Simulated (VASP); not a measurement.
# Si2MoN4 in VASP: single point with PBE+D3(BJ)

Aim: the single point of Si2MoN4 with PBE+D3(BJ).

All numbers are computed with VASP 6.6.1; they aren't measurements. Logs are shortened: lines on timing, memory, paths and dates and some standing lists are left out, and cuts for length are marked.

**1. The cell of the first run**

The cell holds a slab with vacuum, 7 atoms: a = 2.894 Å, b = 2.894 Å, c = 28.436 Å, α = 90.00°, β = 90.00°, γ = 120.00°.

**2. Single point, PBE+D3(BJ)**

The input, INCAR:

```
SYSTEM = Si2MoN4
PREC = Accurate
ENCUT = 520
EDIFF = 1E-6
ISMEAR = 0
SIGMA = 0.04
LREAL = .FALSE.
LASPH = .TRUE.
NELM = 120
ALGO = Normal
ISIF = 2
LWAVE = .FALSE.
LCHARG = .FALSE.
LDIPOL = .TRUE.
IDIPOL = 3
DIPOL = 0.5 0.5 0.629
GGA = PE
IVDW = 12
NBANDS = 30
GGA_COMPAT = .FALSE.
NELMDL = -8
```

The input, KPOINTS:

```
Automatic mesh
0
G
  15 15 1
  0 0 0
```

The input, POSCAR:

```
Si2MoN4
1.0
    2.8939869419      0.0000000000      0.0000000000
   -1.4469934709      2.5062662099      0.0000000000
    0.0000000000      0.0000000000     28.4360328557
N Si Mo
4 2 1
Direct
    0.6666666667      0.3333333333      0.5063660824
    1.0000000000      0.0000000000      0.5850269006
    1.0000000000      0.0000000000      0.6724294342
    0.6666666667      0.3333333333      0.7515837409
    1.0000000000      0.0000000000      0.5238306524
    1.0000000000      0.0000000000      0.7336203298
    0.3333333333      0.6666666667      0.6287109422
```

Potentials or basis: VASP PAW PBE potentials, release 64 (N, Si, Mo_sv).

On the command line:

```console
$ cat potpaw_PBE.64/N/POTCAR potpaw_PBE.64/Si/POTCAR potpaw_PBE.64/Mo_sv/POTCAR > POTCAR
$ mpirun -np 1 vasp_std > vasp.out
```

OUTCAR:

```text
SYSTEM = Si2MoN4
   PREC = Accurate
   ENCUT = 520
   EDIFF = 1E-6
   ISMEAR = 0
   LREAL = .FALSE.
   LASPH = .TRUE.
   NELM = 120
   ISIF = 2
   GGA = PE
   IVDW = 12
   NELMDL = -8
 IVDW          = 12

 ion  position               nearest neighbor table
   1  0.667  0.333  0.506-   5 1.74   5 1.74   5 1.74
   2  0.000  0.000  0.585-   5 1.74   7 2.08   7 2.08   7 2.08
   3  0.000  0.000  0.672-   6 1.74   7 2.08   7 2.08   7 2.08
   4  0.667  0.333  0.752-   6 1.75   6 1.75   6 1.75
   5  0.000  0.000  0.524-   2 1.74   1 1.74   1 1.74   1 1.74
   6  0.000  0.000  0.734-   3 1.74   4 1.75   4 1.75   4 1.75
   7  0.333  0.667  0.629-   2 2.08   2 2.08   2 2.08   3 2.08   3 2.08   3 2.08

  LATTYP: Found a hexagonal cell.
 ALAT       =     2.8939869419
 C/A-ratio  =     9.8259022679

  Lattice vectors:

 A1 = (   2.8939869419,   0.0000000000,   0.0000000000)
 A2 = (  -1.4469934709,   2.5062662099,   0.0000000000)
 A3 = (   0.0000000000,   0.0000000000,  28.4360328557)

Analysis of symmetry for initial positions (statically):
=====================================================================
 Subroutine PRICEL returns:
 Original cell was already a primitive cell.

 Routine SETGRP: Setting up the symmetry group for a
 hexagonal supercell.

 Subroutine GETGRP returns: Found  6 space group operations
 (whereof  6 operations were pure point group operations)
 out of a pool of 24 trial point group operations.

The static configuration has the point symmetry C_3v.

Analysis of symmetry for dynamics (positions and initial velocities):
=====================================================================
 Subroutine PRICEL returns:
 Original cell was already a primitive cell.

 Routine SETGRP: Setting up the symmetry group for a
 hexagonal supercell.

 Subroutine GETGRP returns: Found  6 space group operations
 (whereof  6 operations were pure point group operations)
 out of a pool of 24 trial point group operations.

The dynamic configuration has the point symmetry C_3v.

 Subroutine INISYM returns: Found  6 space group operations
 (whereof  6 operations are pure point group operations),
 and found     1 'primitive' translations

----------------------------------------------------------------------------------------

                                     Primitive cell

[... 109 lines left out ...]
   TEBEG  =    0.0;   TEEND  =   0.0 temperature during run
   PSTRESS=    0.0 pullay stress
   NELECT =      42.0000    total number of electrons
   NUPDOWN=      -1.0000    fix difference up-down
   EMIN   =  10.00;   EMAX   =-10.00  energy-range for DOS
   EFERMI =   0.00;   METHOD = LEGACY
   ISMEAR =     0;   SIGMA  =   0.04  broadening in eV -4-tet -1-fermi 0-gaus
   EFERMI_NEDOS =   21; number of points for ismear=-14 and -15
   IALGO  =     38    algorithm
   IMIX   =      4    mixing-type and parameters
     AMIX     =   0.40;   BMIX     =  1.00
     AMIX_MAG =   1.60;   BMIX_MAG =  1.00
  volume/ion in A,a.u.               =      29.46       198.83
  Fermi-wavevector in a.u.,A,eV,Ry     =   0.963149  1.820089 12.621537  0.927657
  Thomas-Fermi vector in A             =   2.092670
   LORBIT       =      0    0 simple, 1 ext, 2 COOP (PROOUT), +10 PAW based schemes
   GGA     = PE    functional components
   LHFCALC =     F    Hartree Fock is set to
   AEXX    =    0.0000 exact exchange contribution
   IVDW    =    12    specifies the selected vdW correction
   LEPSILON=     F    determine dielectric tensor
   LRPA    =     F    only Hartree local field effects (RPA)
 non-spin polarized calculation
 Gauss-broadening in eV      SIGMA  =   0.04
  energy-cutoff  :      520.00
  volume of cell :      206.25
 maximum number of plane-waves:      5649
 NGX is ok and might be reduce to    24
   NGX = 11   NGY = 11   NGZ =105

 dipolmoment           0.000000      0.000000     -0.000001 electrons x Angstroem

 number of electron      41.9999997 magnetization

 dipolmoment           0.000000      0.000000      0.005361 electrons x Angstroem

 Free energy of the ion-electron system (eV)
  ---------------------------------------------------
  ext. energy  EPLUGINS =         0.00000000
  ---------------------------------------------------
  free energy    TOTEN  =       -61.71859146 eV

  energy without entropy =      -61.71859146  energy(sigma->0) =      -61.71859146

 E-fermi :  -0.1420     XC(G=0):  -4.4053

 val. band max:       -0.4388262165   @ k =   0.0000   0.0000   0.0000
 cond. band min:       1.3433053281   @ k =   0.3333   0.3333   0.0000
 fundamental gap:      1.7821315445
 Fermi energy:        -0.1420109953

 k-point     1 :       0.0000    0.0000    0.0000
  band No.  band energies     occupation
      1     -61.8036      2.00000
      2     -35.9294      2.00000
      3     -35.5028      2.00000
      4     -35.5028      2.00000
      5     -19.3221      2.00000
      6     -19.1871      2.00000
[... 781 lines left out ...]
     29       7.4805      0.00000
     30       7.7213      0.00000

 [... further k-points ...]

------------------------ aborting loop because EDIFF is reached ----------------------------------------

 vacuum level on the upper side and lower side of the slab       (xc-potential included)        -0.080        -0.212

 Edisp (eV)   -1.85243

 E8    (eV) :    -0.7296

  FORCE on cell =-STRESS in cart. coord.  units (eV):
  Direction    XX          YY          ZZ          XY          YZ          ZX
  --------------------------------------------------------------------------------------
  -------------------------------------------------------------------------------------
  Total       0.17319     0.17319     0.15531     0.00000    -0.00000     0.00000
  in kB       1.34537     1.34537     1.20651     0.00000    -0.00000     0.00000
  external pressure =        1.30 kB  Pullay stress =        0.00 kB

 VOLUME and BASIS-vectors are now :
 -----------------------------------------------------------------------------
  energy-cutoff  :      520.00
  volume of cell :      206.25
      direct lattice vectors                 reciprocal lattice vectors
     2.893986942  0.000000000  0.000000000     0.345544061  0.199499957  0.000000000
    -1.446993471  2.506266210  0.000000000     0.000000000  0.398999913  0.000000000
     0.000000000  0.000000000 28.436032856     0.000000000  0.000000000  0.035166649

 POSITION                                       TOTAL-FORCE (eV/Angst)
 -----------------------------------------------------------------------------------
      1.44699      0.83542     14.39904         0.000000     -0.000000     -0.212510
      0.00000      0.00000     16.63584        -0.000000      0.000000     -0.047483
      0.00000      0.00000     19.12123        -0.000000      0.000000      0.040296
      1.44699      0.83542     21.37206        -0.000000      0.000000     -0.017338
      0.00000      0.00000     14.89567         0.000000      0.000000      0.202234
      0.00000      0.00000     20.86125        -0.000000      0.000000      0.014791
     -0.00000      1.67084     17.87805         0.000000     -0.000000      0.020010
 -----------------------------------------------------------------------------------
    total drift:                                0.000000      0.000000     -0.000186

  FREE ENERGIE OF THE ION-ELECTRON SYSTEM (eV)
  ---------------------------------------------------
  free  energy   TOTEN  =       -63.5710248668 eV

  energy  without entropy=      -63.5710248668  energy(sigma->0) =      -63.57102487

 vacuum level on the upper side and lower side of the slab         4.799         4.664
```

OSZICAR:

```text
N       E                     dE             d eps       ncg     rms          rms(c)
DAV:   1     0.324933892316E+03    0.32493E+03   -0.21556E+04  1916   0.117E+03
DAV:   2    -0.392635796985E+02   -0.36420E+03   -0.35554E+03  2094   0.301E+02
DAV:   3    -0.707002791597E+02   -0.31437E+02   -0.31038E+02  1928   0.875E+01
[... 19 lines left out ...]
DAV:  23    -0.617185752958E+02   -0.42426E-04   -0.18439E-06  1632   0.356E-03    0.103E-03
DAV:  24    -0.617185845328E+02   -0.92370E-05   -0.25535E-07  1516   0.174E-03    0.500E-04
DAV:  25    -0.617185892751E+02   -0.47423E-05   -0.12165E-07  1434   0.102E-03    0.243E-04
DAV:  26    -0.617185908529E+02   -0.15778E-05   -0.35120E-08  1308   0.663E-04    0.126E-04
DAV:  27    -0.617185914633E+02   -0.61035E-06   -0.19496E-08  1332   0.417E-04
   1 F= -.63571025E+02 E0= -.63571025E+02  d E =-.122507E-27
```

It took 4.9 min on 1 thread of Intel Xeon 8481C, shared host; peak memory 0.44 GiB.

Results:

- Free energy: -63.5710 eV
- Largest force: 0.213 eV/Å
- Band gap on the k mesh: 1.78 eV (least direct gap 2.10 eV)
- Dispersion energy per atom: -0.265 eV

Forces in eV/Å, atoms in the order of the input:
```
N    0.000  0.000 -0.213
N    0.000  0.000 -0.047
N    0.000  0.000  0.040
N    0.000  0.000 -0.017
Si   0.000  0.000  0.202
Si   0.000  0.000  0.015
Mo   0.000  0.000  0.020
```

Levels at points of the mesh, in eV from the valence-band top:
| k point | band 17 | band 18 | band 19 | band 20 | band 21 | band 22 | band 23 | band 24 | band 25 | band 26 |
| --- | --- | --- | --- | --- | --- | --- | --- | --- | --- | --- |
| (0.00, 0.00, 0.00) | -3.70 | -2.56 | -2.56 | -2.35 | 0.00 | 2.82 | 2.82 | 3.16 | 3.16 | 4.04 |
